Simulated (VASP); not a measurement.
Here is a VASP 6.6.1 calculation.

Contents of POSCAR:

```
PbSe
1.0
    0.0000000000      3.0889947910      3.0889947910
    3.0889947910      0.0000000000      3.0889947910
    3.0889947910      3.0889947910      0.0000000000
Pb Se
1 1
Direct
    0.5000000000      0.5000000000      0.5000000000
    0.0000000000      0.0000000000      0.0000000000
```

The input INCAR.step1:

```
SYSTEM = PbSe
ALGO = Normal ; EDIFF = 1E-4
ENCUT = 520 ; GGA = PE
ISMEAR = 0 ; LASPH = .True.
LCHARG = .False. ; LREAL = .False.
LWAVE = .True. ; NBANDS = 17
NELM = 60 ; PREC = Accurate
SIGMA = 0.05
```

INCAR.step2

```
SYSTEM = PbSe
ALGO = Normal ; EDIFF = 1E-7
ENCUT = 520 ; ISIF = 2
ISMEAR = 0 ; ISTART = 1
LASPH = .True. ; LCHARG = .False.
LMIXTAU = .True. ; LREAL = .False.
LWAVE = .False. ; METAGGA = R2SCAN
NBANDS = 17 ; NELM = 60
PREC = Accurate ; SIGMA = 0.05
```

Contents of KPOINTS:

```
k-points
0
Gamma
  10 10 10
  0 0 0
```

Potentials or basis: VASP PAW PBE potentials, release 64 (Pb_d, Se).

Launch:

```console
$ cat potpaw_PBE.64/Pb_d/POTCAR potpaw_PBE.64/Se/POTCAR > POTCAR
$ cp INCAR.step1 INCAR
$ mpirun -np 1 vasp_std > vasp.out
$ cp INCAR.step2 INCAR
$ mpirun -np 1 vasp_std > vasp.out
```

What does it give for the band gap on the k mesh?

0.67 eV.

Predict the pressure.

0.0 GPa.

Caveat: the PAW data sets were made with another functional, which shifts forces and pressure a little; spin-orbit coupling is left out, which moves the levels of the heavy elements. A k mesh can miss the band edges.

Run time: the r2SCAN single point behind this (2 atoms in its input) took 55 s (wall time) on one MPI rank of Intel Xeon 6975P-C (Granite Rapids). The host was shared with other jobs, which can slow a run.
